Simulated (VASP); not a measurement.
# AlPtAu (P1) in VASP: notebook

Runs on AlPtAu. Level: PBE. Tasks: single point.

Everything below comes from runs of VASP 6.6.1. Logs are shortened: lines on timing, memory, paths and dates and some standing lists are left out, and cuts for length are marked.

## (1) The cell of the first run

The typed cell holds 3 atoms: a = 3.283 Å, b = 3.409 Å, c = 5.329 Å, α = 88.16°, β = 92.27°, γ = 116.37°.

## (2) Single point, PBE

Contents of INCAR:

```
ALGO = Normal ; EDIFF = 1E-6
ENCUT = 500 ; GGA = PE
GGA_COMPAT = F ; ISIF = 2
ISMEAR = -1 ; LASPH = T
LCHARG = T ; LELF = T
LREAL = F ; LVHAR = T
LWAVE = F ; NBANDS = 19
NELM = 120 ; PREC = Accurate
SIGMA = 0.15
```

Contents of KPOINTS:

```
k-points
0
Gamma
  3 3 1
```

Contents of POSCAR:

```
AlPtAu
1.0
    3.2811861500      0.0711055400     -0.0650633700
   -1.5790146600      3.0207032200      0.0544153200
   -0.1062480900      0.0412641800      5.3275171700
Al Au Pt
1 1 1
Direct
    0.4661050000      0.2641560000      0.3103810000
    0.7550090000      0.9029780000      0.5601520000
    1.1157310000      0.5812130000      1.0565880000
```

Potentials or basis: VASP PAW PBE potentials, release 64 (Al, Au, Pt).

Launch:

```console
cat potpaw_PBE.64/Al/POTCAR potpaw_PBE.64/Au/POTCAR potpaw_PBE.64/Pt/POTCAR > POTCAR
mpirun -np 1 vasp_std > vasp.out
```

OUTCAR:

```text
EDIFF = 1E-6
   ENCUT = 500
   GGA = PE
   ISIF = 2
   ISMEAR = -1
   LASPH = T
   LREAL = F
   NELM = 120
   PREC = Accurate

 ion  position               nearest neighbor table
   1  0.466  0.264  0.310-   2 2.24   3 2.28   3 2.37   2 2.38   3 2.50   2 2.51
   2  0.755  0.903  0.560-   1 2.24   1 2.38   1 2.51   3 3.21   3 3.24   3 3.29   3 3.37   3 3.38
                             3 3.38
   3  0.116  0.581  0.057-   1 2.28   1 2.37   1 2.50   2 3.21   2 3.24   2 3.29   2 3.37   2 3.38
                             2 3.38

  LATTYP: Found a triclinic cell.
 ALAT       =     3.5294167465
 B/A-ratio  =     2.3143279099
 C/A-ratio  =     0.9300690769
 COS(alpha) =     0.0053546505
 COS(beta)  =     0.5011086899
 COS(gamma) =     0.6589834705

  Lattice vectors:

 A1 = (   1.7021714900,   3.0918087600,  -0.0106480500)
 A2 = (   0.0169087400,   6.1537761600,   5.3712844400)
 A3 = (   3.2811861500,   0.0711055400,  -0.0650633700)

Analysis of symmetry for initial positions (statically):
=====================================================================
 Subroutine PRICEL returns:
 Original cell was already a primitive cell.

 Routine SETGRP: Setting up the symmetry group for a
 triclinic supercell.

 Subroutine GETGRP returns: Found  1 space group operations
 (whereof  1 operations were pure point group operations)
 out of a pool of  2 trial point group operations.

The static configuration has the point symmetry C_1 .

Analysis of symmetry for dynamics (positions and initial velocities):
=====================================================================
 Subroutine PRICEL returns:
 Original cell was already a primitive cell.

 Routine SETGRP: Setting up the symmetry group for a
 triclinic supercell.

 Subroutine GETGRP returns: Found  1 space group operations
 (whereof  1 operations were pure point group operations)
 out of a pool of  2 trial point group operations.

The dynamic configuration has the point symmetry C_1 .

 Subroutine INISYM returns: Found  1 space group operations
 (whereof  1 operations are pure point group operations),
 and found     1 'primitive' translations

----------------------------------------------------------------------------------------

                                     Primitive cell

  volume of cell :      53.3774

  direct lattice vectors                    reciprocal lattice vectors
     3.281186150  0.071105540 -0.065063370     0.301449924  0.157490840  0.004792054
    -1.579014660  3.020703220  0.054415320    -0.007147239  0.327360904 -0.002678107
    -0.106248090  0.041264180  5.327517170     0.003754520 -0.001420280  0.187790576

  length of vectors
     3.282601376  3.408943571  5.328736303     0.340144653  0.327449869  0.187833474

  position of ions in fractional coordinates (direct lattice)
     0.466105000  0.264156000  0.310381000
     0.755009000  0.902978000  0.560152000
     0.115731000  0.581213000  0.056588000

  ion indices of the primitive-cell ions
   primitive index   ion index
                 1           1
                 2           2
                 3           3

----------------------------------------------------------------------------------------

 KPOINTS: k-points

Automatic generation of k-mesh.
 Grid dimensions read from file:
 generate k-points for:    3    3    1

 Generating k-lattice:

  Cartesian coordinates                     Fractional coordinates (reciprocal lattice)
     0.100483308  0.052496947  0.001597351     0.333333333 -0.000000000 -0.000000000
    -0.002382413  0.109120301 -0.000892702    -0.000000000  0.333333333  0.000000000
     0.003754520 -0.001420280  0.187790576    -0.000000000  0.000000000  1.000000000

  Length of vectors
     0.113381551  0.109149956  0.187833474

  Shift w.r.t. Gamma in fractional coordinates (k-lattice)
     0.000000000  0.000000000  0.000000000

 Subroutine IBZKPT returns following result:
 ===========================================

 Found      5 irreducible k-points:

 Following reciprocal coordinates:
            Coordinates               Weight
  0.000000  0.000000  0.000000      1.000000
  0.333333  0.000000  0.000000      2.000000
  0.000000  0.333333  0.000000      2.000000
  0.333333  0.333333  0.000000      2.000000
 -0.333333  0.333333 -0.000000      2.000000
   k-points           NKPTS =      5   k-points in BZ     NKDIM =      5   number of bands    NBANDS=     19
   number of dos      NEDOS =    301   number of ions     NIONS =      3
   total plane-waves  NPLWV =  26880
   dimension x,y,z NGX =    24 NGY =   28 NGZ =   40
   dimension x,y,z NGXF=    48 NGYF=   56 NGZF=   80
   ions per type =               1   1   1
   NGX,Y,Z   is equivalent  to a cutoff of  12.15, 13.65, 12.48 a.u.
   NGXF,Y,Z  is equivalent  to a cutoff of  24.31, 27.31, 24.96 a.u.
 SYSTEM =  unknown system
   PREC   = accura    normal or accurate (medium, high low for compatibility)
   ISTART =      0    job   : 0-new  1-cont  2-samecut
   ICHARG =      2    charge: 1-file 2-atom 10-const
   ISPIN  =      1    spin polarized calculation?
   LNONCOLLINEAR =      F non collinear calculations
   LSORBIT =      F    spin-orbit coupling
   LASPH  =      T    aspherical Exc in radial PAW
   ENCUT  =  500.0 eV  36.75 Ry    6.06 a.u.   5.98  6.22  9.72*2*pi/ulx,y,z
   NELM   =    120;   NELMIN=  2; NELMDL= -5     # of ELM steps
   EDIFF  = 0.1E-05   stopping-criterion for ELM
   LREAL  =      F    real-space projection
   EDIFFG = 0.1E-04   stopping-criterion for IOM
   NSW    =      0    number of steps for IOM
   IBRION =     -1    ionic relax: 0-MD 1-quasi-New 2-CG
   NFREE  =      0    steps in history (QN), initial steepest desc. (CG)
   ISIF   =      2    stress and relaxation
   ISYM   =      2    0-nonsym 1-usesym 2-fastsym
   POTIM  = 0.5000    time-step for ionic-motion
   TEBEG  =    0.0;   TEEND  =   0.0 temperature during run
   PSTRESS=    0.0 pullay stress
   NELECT =      24.0000    total number of electrons
   NUPDOWN=      -1.0000    fix difference up-down
   EMIN   =  10.00;   EMAX   =-10.00  energy-range for DOS
   EFERMI =   0.00;   METHOD = LEGACY
   ISMEAR =    -1;   SIGMA  =   0.15  broadening in eV -4-tet -1-fermi 0-gaus
   EFERMI_NEDOS =   21; number of points for ismear=-14 and -15
   IALGO  =     38    algorithm
   IMIX   =      4    mixing-type and parameters
     AMIX     =   0.40;   BMIX     =  1.00
     AMIX_MAG =   1.60;   BMIX_MAG =  1.00
  volume/ion in A,a.u.               =      17.79       120.07
  Fermi-wavevector in a.u.,A,eV,Ry     =   1.254179  2.370055 21.401488  1.572965
  Thomas-Fermi vector in A             =   2.387996
   LORBIT       =      0    0 simple, 1 ext, 2 COOP (PROOUT), +10 PAW based schemes
   GGA     = PE    functional components
   LHFCALC =     F    Hartree Fock is set to
   AEXX    =    0.0000 exact exchange contribution
   IVDW    =     0    specifies the selected vdW correction
   LEPSILON=     F    determine dielectric tensor
   LRPA    =     F    only Hartree local field effects (RPA)
 non-spin polarized calculation
  energy-cutoff  :      500.00
  volume of cell :       53.38
 maximum number of plane-waves:      1361
   NGX = 11   NGY = 13   NGZ = 19

 number of electron      24.0000000 magnetization

 Free energy of the ion-electron system (eV)
  ---------------------------------------------------
  ext. energy  EPLUGINS =         0.00000000
  ---------------------------------------------------
  free energy    TOTEN  =       -12.09038770 eV

  energy without entropy =      -11.96650381  energy(sigma->0) =      -12.02844576

 E-fermi :   7.8921     XC(G=0): -11.3819

 val. band max:        7.7625910550   @ k =  -0.3333   0.3333  -0.0000
 cond. band min:       8.2236528481   @ k =   0.3333   0.3333   0.0000
 fundamental gap:      0.4610617931
 Fermi energy:         7.8920602135

 k-point     1 :       0.0000    0.0000    0.0000
  band No.  band energies     occupation
      1      -1.9671      2.00000
      2       1.3764      2.00000
      3       2.2276      2.00000
      4       2.5696      2.00000
      5       3.0771      2.00000
      6       3.2578      2.00000
      7       3.9549      2.00000
      8       4.7109      2.00000
      9       5.1053      2.00000
     10       5.7349      2.00000
     11       5.9294      2.00000
     12       5.9834      1.99999
     13       7.6015      1.74811
     14      16.1643      0.00000
     15      16.8321      0.00000
     16      17.3138      0.00000
     17      17.5966      0.00000
     18      18.7948      0.00000
     19      19.3163      0.00000

 k-point     2 :       0.3333    0.0000    0.0000
  band No.  band energies     occupation
      1      -0.2411      2.00000
      2       1.6154      2.00000
      3       2.2411      2.00000
      4       2.5290      2.00000
      5       3.1667      2.00000
      6       3.5085      2.00000
      7       3.7647      2.00000
      8       4.6192      2.00000
      9       5.4923      2.00000
     10       5.6127      2.00000
     11       6.2486      1.99997
     12       7.6509      1.66623
     13       9.6263      0.00002
     14      10.0747      0.00000
     15      12.8797      0.00000
     16      13.9896      0.00000
     17      16.4491      0.00000
     18      17.3573      0.00000
     19      18.7265      0.00000

 k-point     3 :       0.0000    0.3333    0.0000
  band No.  band energies     occupation
      1      -0.3237      2.00000
      2       1.5299      2.00000
      3       2.1340      2.00000
      4       2.8313      2.00000
      5       3.0250      2.00000
      6       3.5225      2.00000
      7       3.6842      2.00000
      8       4.6004      2.00000
      9       5.4707      2.00000
     10       5.5454      2.00000
     11       6.3715      1.99992
     12       7.4909      1.87102
     13       9.3233      0.00014
     14       9.5965      0.00002
     15      13.3837      0.00000
     16      13.6668      0.00000
     17      16.2843      0.00000
     18      17.6814      0.00000
     19      19.6235      0.00000

 k-point     4 :       0.3333    0.3333    0.0000
  band No.  band energies     occupation
      1       0.8697      2.00000
      2       1.8858      2.00000
      3       2.3806      2.00000
      4       2.5860      2.00000
      5       2.7874      2.00000
      6       4.0206      2.00000
      7       4.1899      2.00000
      8       5.0187      2.00000
      9       5.3143      2.00000
     10       5.6978      2.00000
     11       6.6022      1.99963
     12       7.1614      1.98479
     13       8.2237      0.19760
     14      11.7664      0.00000
     15      12.2820      0.00000
     16      13.0327      0.00000
     17      13.4294      0.00000
     18      14.1182      0.00000
     19      16.6372      0.00000

 k-point     5 :      -0.3333    0.3333   -0.0000
  band No.  band energies     occupation
      1      -0.0538      2.00000
      2       1.6186      2.00000
      3       2.3506      2.00000
      4       2.6539      2.00000
      5       3.0059      2.00000
      6       3.4368      2.00000
      7       3.8629      2.00000
      8       4.7474      2.00000
      9       5.5419      2.00000
     10       5.5956      2.00000
     11       6.2037      1.99997
     12       7.7626      1.40663
     13       9.7171      0.00001
     14      10.3051      0.00000
     15      12.1547      0.00000
     16      14.1245      0.00000
     17      16.7810      0.00000
     18      17.4124      0.00000
     19      17.9516      0.00000

------------------------ aborting loop because EDIFF is reached ----------------------------------------

  FORCE on cell =-STRESS in cart. coord.  units (eV):
  Direction    XX          YY          ZZ          XY          YZ          ZX
  --------------------------------------------------------------------------------------
  -------------------------------------------------------------------------------------
  Total        4.7741025      5.0187199      9.2632250     -1.6271535     -1.6876346      2.2210625
  in kB      143.2996677    150.6421149    278.0453653    -48.8407104    -50.6561131     66.6675096
  external PRESSURE =     190.6623826 kB  Pullay stress =       0.0000000 kB

 VOLUME and BASIS-vectors are now :
 -----------------------------------------------------------------------------
  energy-cutoff  :      500.00
  volume of cell :       53.38
      direct lattice vectors                 reciprocal lattice vectors
     3.281186150  0.071105540 -0.065063370     0.301449924  0.157490840  0.004792054
    -1.579014660  3.020703220  0.054415320    -0.007147239  0.327360904 -0.002678107
    -0.106248090  0.041264180  5.327517170     0.003754520 -0.001420280  0.187790576

 POSITION                                       TOTAL-FORCE (eV/Angst)
 -----------------------------------------------------------------------------------
      1.07929      0.84389      1.63761        -0.807861     -0.610241     -2.118757
      0.99199      2.80443      2.98423         1.385188     -0.315758      4.280197
     -0.54402      1.76624      0.32557        -0.577327      0.925999     -2.161440
 -----------------------------------------------------------------------------------
    total drift:                               -0.000112     -0.000251     -0.000212

  FREE ENERGIE OF THE ION-ELECTRON SYSTEM (eV)
  ---------------------------------------------------
  free  energy   TOTEN  =       -12.0903877044 eV

  energy  without entropy=      -11.9665038103  energy(sigma->0) =      -12.02844576
```

Run time: 17 s. Hardware: 1 thread of Intel Xeon 8259CL, shared host; peak memory 0.14 GiB.

Results:

* Free energy: -12.0904 eV
* Pressure: 19.1 GPa
* Largest force: 4.510 eV/Å
* Band gap on the k mesh: zero (bands 12 and 13 overlap by 0.16 eV)

Forces on the atoms (eV/Å):
```
Al  -0.808 -0.610 -2.119
Au   1.385 -0.316  4.280
Pt  -0.577  0.926 -2.161
```

Caveat: the k points lie up to 1.18 Å⁻¹ apart, too coarse for converged energies, forces and pressures; spin-orbit coupling is left out, which moves the levels of the heavy elements; forces of over 1 eV/Å act on the atoms, so gaps and moduli don't describe the material at rest.

## (3) Single point, PBE, non-collinear spin, zero start, spin-orbit coupling

Contents of INCAR:

```
ALGO     = Normal         # electronic algorithm
EDIFF    = 1E-6           # SCF threshold, eV
ENCUT    = 500            # plane-wave cutoff, eV
GGA      = PE             # functional
GGA_COMPAT= F            
ISIF     = 2              # what is computed and relaxed
ISMEAR   = -1             # smearing method
LASPH    = T              # aspherical terms in the spheres
LCHARG   = F              # write CHGCAR
LMAXMIX  = 4              # l up to which the mixer works
LORBIT   = 11             # projections on sites
LORBMOM  = T            
LREAL    = F              # projectors in reciprocal space
LSORBIT  = T              # spin-orbit coupling
LWAVE    = F              # write WAVECAR
MAGMOM   = 0 0 0 0 0 0 0 0 0 # initial moments
NBANDS   = 37             # bands
NELM     = 200            # most SCF steps
PREC     = Accurate       # precision mode
SIGMA    = 0.15           # smearing width, eV
```

KPOINTS is that of step 2.

POSCAR is that of step 2.

Potentials or basis: VASP PAW PBE potentials, release 64 (Al, Au, Pt).

Launch:

```console
cat potpaw_PBE.64/Al/POTCAR potpaw_PBE.64/Au/POTCAR potpaw_PBE.64/Pt/POTCAR > POTCAR
mpirun -np 1 vasp_ncl > vasp.out
```

Run time: 69 s. Hardware: 1 thread of Intel Xeon 8259CL, shared host; peak memory 0.25 GiB.

Results (log left out):

```yaml
Free_energy: -12.6506 eV
Pressure: 18.9 GPa
Largest_force: 4.494 eV/Å
Net_moment: 0.00 μB per cell
Valence_electrons_inside_the_program's_atomic_spheres: Al 0.89; Au 9.84; Pt 9.34
```

Forces on the atoms (eV/Å):
```
Al  -0.805 -0.614 -1.987
Au   1.382 -0.329  4.264
Pt  -0.577  0.943 -2.276
```

Stress tensor (GPa, compression positive):
```
14.37 -4.97  6.60
-4.97 14.88 -5.15
 6.60 -5.15 27.50
```

Moments on the atoms (μB; x, y, z):
```
Al  0.00 0.00 0.00
Au  0.00 0.00 0.00
Pt  0.00 0.00 0.00
```

Caveat: the k points lie up to 1.18 Å⁻¹ apart, too coarse for converged energies, forces and pressures; forces of over 1 eV/Å act on the atoms, so gaps and moduli don't describe the material at rest.

## (4) Single point, PBE, non-collinear spin, zero start, spin-orbit coupling

This run uses another cell than the first one, of 18.16 Å³/atom.

Contents of INCAR:

```
PREC = Accurate
ENCUT = 500
EDIFF = 1E-6
ISMEAR = -1
SIGMA = 0.15
LREAL = F
LASPH = T
NELM = 200
ALGO = Normal
ISIF = 2
LWAVE = F
LCHARG = F
MAGMOM = 0 0 0 0 0 0 0 0 0
LORBIT = 11
LSORBIT = T
GGA_COMPAT = F
LORBMOM = T
LMAXMIX = 4
GGA = PE
NBANDS = 37
```

Contents of KPOINTS:

```
regular mesh
0
Gamma
  3 3 1
```

Contents of POSCAR:

```
AlPtAu
1.0
    3.3033570000      0.0715860000     -0.0655030000
   -1.5896840000      3.0411140000      0.0547830000
   -0.1069660000      0.0415430000      5.3635150000
Al Au Pt
1 1 1
Direct
    0.4661050000      0.2641560000      0.3103810000
    0.7550090000      0.9029780000      0.5601520000
    1.1157310000      0.5812130000      1.0565880000
```

Launch:

```console
cat potpaw_PBE.64/Al/POTCAR potpaw_PBE.64/Au/POTCAR potpaw_PBE.64/Pt/POTCAR > POTCAR
mpirun -np 1 vasp_ncl > vasp.out
```

Wall time 94 s (1 thread of Intel Xeon 8259CL, shared host); peak memory 0.25 GiB.

Results (log left out):

```yaml
Free_energy: -12.7683 eV
Pressure: 15.6 GPa
Largest_force: 4.156 eV/Å
Net_moment: 0.00 μB per cell
Valence_electrons_inside_the_program's_atomic_spheres: Al 0.88; Au 9.82; Pt 9.31
```

Forces on the atoms (eV/Å):
```
Al  -0.758 -0.573 -1.962
Au   1.296 -0.300  3.937
Pt  -0.539  0.872 -1.975
```

Stress tensor (GPa, compression positive):
```
11.23 -4.50  6.07
-4.50 11.81 -4.64
 6.07 -4.64 23.77
```

Moments on the atoms (μB; x, y, z):
```
Al  0.00 0.00 0.00
Au  0.00 0.00 0.00
Pt  0.00 0.00 0.00
```

Caveat: the k points lie up to 1.17 Å⁻¹ apart, too coarse for converged energies, forces and pressures; forces of over 1 eV/Å act on the atoms, so gaps and moduli don't describe the material at rest.

## (5) The runs side by side

| spin | cell | pressure (GPa) | moment (μB) | largest force (eV/Å) |
| --- | --- | --- | --- | --- |
| off | a = 3.283, b = 3.409, c = 5.329 Å, angles 88.2, 92.3, 116.4°, 3 atoms | 19.1 | - | 4.51 |
| non-collinear, zero start, SOC | a = 3.283, b = 3.409, c = 5.329 Å, angles 88.2, 92.3, 116.4°, 3 atoms | 18.9 | 0.00 | 4.49 |
| non-collinear, zero start, SOC | a = 3.305, b = 3.432, c = 5.365 Å, angles 88.2, 92.3, 116.4°, 3 atoms | 15.6 | 0.00 | 4.16 |

Alike in all rows: task single point; level PBE; potentials or basis VASP PAW PBE potentials, release 64 (Al, Au, Pt); k mesh 3 × 3 × 1; cutoff (eV) 500; smearing fermi-dirac 0.15 eV.

Caveats: all runs use coarse meshes; forces of over 1 eV/Å act on the atoms, so gaps and moduli don't describe the material at rest; spin-orbit coupling is left out, which moves the levels of the heavy elements (at least some runs).

Absolute energies hang on the potentials; compare differences alone.

The gap in the log of VASP goes by the Fermi energy; the results here count the filled bands.